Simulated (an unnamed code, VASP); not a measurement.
## HfS2 in VASP and in the unnamed code

```
S Hf
1.0
     0.00000    6.34281    0.00000
    -5.49304   -3.17141    0.00000
     0.00000    0.00000   21.08000
S Hf
6 3
Direct
  0.66667 0.66667 0.35134
  0.33389 0.00034 0.35150
  0.99986 0.33312 0.35146
  0.33342 0.33363 0.48742
  0.00005 0.66677 0.48738
  0.66702 0.99973 0.48765
  0.33372 0.66675 0.41935
  0.99981 0.99987 0.41931
  0.66695 0.33350 0.41957
```

Alike in both runs: task single point; functional PBE; dispersion D4; k mesh 6 × 6 × 1; occupations gaussian, width 0.04 eV; no spin polarisation.

|  | VASP | unnamed code |
| --- | --- | --- |
| version | VASP 6.6.1 | unnamed code |
| potentials or method | VASP PAW PBE potentials, release 64 (S, Hf_pv), cutoff 400 eV | scalar-relativistic, plane waves, PAW |
| valence electrons in the cell | 66 | 114 |

```csv
,VASP,unnamed code,unnamed code less VASP
gap on the k mesh at the Fermi level (eV),1.38,1.36,-0.013
least direct gap on the mesh (eV),1.86,1.85,-0.006
rms of the force components (eV/Å),0.031,0.012,-0.0188
```

VASP's potentials hold 66 valence electrons a cell and the unnamed code's 114, so a difference there can come from the potentials and not from the codes. The unnamed code's warnings: xc potential rough in thin density.

Spin-orbit coupling is off throughout.

How long it took:

|  | VASP | unnamed code |
| --- | --- | --- |
| wall time | not given | 36 s |
| run on | 1 core | 4 threads |
| processor | Intel Xeon 8259CL | Intel Xeon Platinum 8259CL (Skylake/Cascade Lake) |
| launch command | `mpirun -np 1 vasp_std > vasp.out` | `dft run input.yaml --threads 4 --pin off --max-ram 10240MiB --backend cpu --events-out ev --progress --plain --runs-dir out` |

Each time is that of a single run on a shared host, so it is rough. A time includes anything else that the run computed. The unnamed code was a development build.
